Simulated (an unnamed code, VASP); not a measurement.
# Al5InSb6: VASP beside the unnamed code

Contents of INCAR:

```
SYSTEM = Al5InSb6
PREC = Accurate
ENCUT = 600
EDIFF = 1E-7
ISMEAR = 0
SIGMA = 0.02
LREAL = .False.
LASPH = .True.
NELM = 60
ALGO = Normal
ISIF = 3
LWAVE = .False.
LCHARG = .False.
GGA = PE
IBRION = 2
NSW = 100
EDIFFG = -0.01
```

KPOINTS

```
regular mesh
0
Gamma
  6 6 2
  0 0 0
```

Contents of POSCAR:

```
Al5InSb6
1.0
    4.4712823679      0.0000000000      0.0000000000
    0.0000000000      4.4712823679      0.0000000000
    0.0000000000      0.0000000000     18.6563508064
Al In Sb
5 1 6
Direct
    0.0000000000      0.0000000000      0.8264599249
    0.5000000000      0.5000000000      0.6631730344
    0.0000000000      0.0000000000      0.5000000000
    0.5000000000      0.5000000000      0.3368269656
    0.0000000000      0.0000000000      0.1735400751
    0.5000000000      0.5000000000      0.0000000000
    0.5000000000      0.0000000000      0.7447800396
    0.0000000000      0.5000000000      0.5815496029
    0.5000000000      0.0000000000      0.4184503971
    0.0000000000      0.5000000000      0.2552199604
    0.5000000000      0.0000000000      0.0930364229
    0.0000000000      0.5000000000      0.9069635771
```

Input for the unnamed code:

```yaml
crystal:
  lattice:
    - [4.4712823679, 0.0, 0.0]
    - [0.0, 4.4712823679, 0.0]
    - [0.0, 0.0, 18.6563508064]
  atoms:
    - { symbol: Al, position: [0.0, 0.0, 0.8264599249] }
    - { symbol: Al, position: [0.5, 0.5, 0.6631730344] }
    - { symbol: Al, position: [0.0, 0.0, 0.5] }
    - { symbol: Al, position: [0.5, 0.5, 0.3368269656] }
    - { symbol: Al, position: [0.0, 0.0, 0.1735400751] }
    - { symbol: In, position: [0.5, 0.5, 0.0] }
    - { symbol: Sb, position: [0.5, 0.0, 0.7447800396] }
    - { symbol: Sb, position: [0.0, 0.5, 0.5815496029] }
    - { symbol: Sb, position: [0.5, 0.0, 0.4184503971] }
    - { symbol: Sb, position: [0.0, 0.5, 0.2552199604] }
    - { symbol: Sb, position: [0.5, 0.0, 0.0930364229] }
    - { symbol: Sb, position: [0.0, 0.5, 0.9069635771] }
basis:
  ecutwfc: 420
kpoints:
  mp_grid: { grid: [6, 6, 2] }
hamiltonian:
  xc: pbe
scf:
  occupations: { method: gaussian, width: 0.02 }
output:
  forces: true
  stress: true
  eigenvalues: true
relax:
  adjacent_minimum: "off"
  f_tol: 0.01
  max_steps: 80
  cell: { stress_tol: 0.05 }
```

Alike in both runs: task relaxation of cell and atoms; functional PBE; k mesh 6 × 6 × 2; occupations gaussian, width 0.02 eV; no spin polarisation.

|  | VASP | unnamed code |
| --- | --- | --- |
| version | VASP 6.6.1 | unnamed code |
| potentials or method | VASP PAW PBE potentials, release 64 (Al, In_d, Sb), cutoff 600 eV | scalar-relativistic, plane waves, PAW |
| valence electrons in the cell | 58 | 118 |

|  | VASP | unnamed code | unnamed code less VASP |
| --- | --- | --- | --- |
| gap on the k mesh at the Fermi level, each at its own relaxed structure (eV) | 0.87 | 0.88 | +0.015 |
| relaxed volume (Å³/atom) | 31.20 | 31.12 | -0.083 |
| relaxed length of the cell vector where the two differ most (Å) | 18.874 | 18.857 | -0.0173 |

VASP's potentials hold 58 valence electrons a cell and the unnamed code's 118, so a difference there can come from the potentials and not from the codes.

Neither program's run includes spin-orbit coupling.

Time and hardware:

- unnamed code: 218 s of wall time on 1 thread of an Intel Xeon Platinum 8259CL (Skylake/Cascade Lake), started by `dft run input.yaml --threads 1 --pin off --max-ram 2560MiB --backend cpu --events-out ev --progress --plain --runs-dir out`.

Each time is that of a single run on a shared host, so it is rough. The unnamed code's time covers its whole relaxation, of 5 steps. The unnamed code was a development build.
